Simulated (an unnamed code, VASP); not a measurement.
## One calculation of SrMo, two programs

Contents of INCAR:

```
SYSTEM = SrMo
PREC = Accurate
ENCUT = 520
EDIFF = 1E-7
ISMEAR = 0
SIGMA = 0.1
LREAL = .False.
LASPH = .True.
NELM = 60
ALGO = Normal
ISIF = 2
LWAVE = .False.
LCHARG = .True.
GGA = PE
LELF = .True.
LVHAR = .True.
NBANDS = 19
```

File KPOINTS:

```
Automatic mesh
0
Gamma
  6 6 4
  0 0 0
```

File POSCAR:

```
SrMo
1.0
    3.3554761337      0.0000000000      0.0000000000
    0.0000000000      3.3554761337      0.0000000000
    0.0000000000      0.0000000000      4.3980705039
Sr Mo
1 1
Direct
    0.5000000000      0.5000000000      0.5000000000
    0.0000000000      0.0000000000      0.0000000000
```

Input for the unnamed code:

```yaml
crystal:
  lattice:
    - [3.3554761337, 0.0, 0.0]
    - [0.0, 3.3554761337, 0.0]
    - [0.0, 0.0, 4.3980705039]
  atoms:
    - { symbol: Sr, position: [0.5, 0.5, 0.5] }
    - { symbol: Mo, position: [0.0, 0.0, 0.0] }
basis:
  ecutwfc: 420
kpoints:
  mp_grid: { grid: [6, 6, 4] }
hamiltonian:
  xc: pbe
scf:
  occupations: { method: gaussian, width: 0.1 }
  lower_state_search: "off"
output:
  forces: true
  stress: true
  eigenvalues: true
```

Alike in both runs: task single point; functional PBE; k mesh 6 × 6 × 4; occupations gaussian, width 0.1 eV; no spin polarisation.

|  | VASP | unnamed code |
| --- | --- | --- |
| version | VASP 6.6.1 | unnamed code |
| potentials or method | VASP PAW PBE potentials, release 64 (Sr_sv, Mo_sv) | scalar-relativistic, plane waves, PAW |
| plane-wave cutoff (eV) | 520 | 420 |
| valence electrons in the cell | 24 | 24 |

|  | VASP | unnamed code | unnamed code less VASP |
| --- | --- | --- | --- |
| gap on the k mesh at the Fermi level (eV) | none | none | - |
| pressure (GPa) | 1.4 | 1.1 | -0.30 |
| traceless stress, the component that is largest in VASP (GPa) | 6.42 | 6.43 | +0.017 |

A gap of «none» marks a metal or a gap that the smearing closes. The functional is the same, so the differences come from potentials, cutoffs and numerics.

Cost of the runs:

|  | unnamed code | VASP |
| --- | --- | --- |
| wall time | 1.3 s | not given |
| run on | 1 thread | 1 core |
| processor | Arm Neoverse V2 | Intel Xeon 8259CL |
| launch command | `dft run input.yaml --threads 1 --pin off --max-ram 2560MiB --backend cpu --events-out ev --progress --plain --runs-dir out` | `mpirun -np 1 vasp_std > vasp.out` |

Each run was timed once on a host shared with other jobs, which can slow it. A run may also have computed things that aren't shown. The unnamed code was a development build.
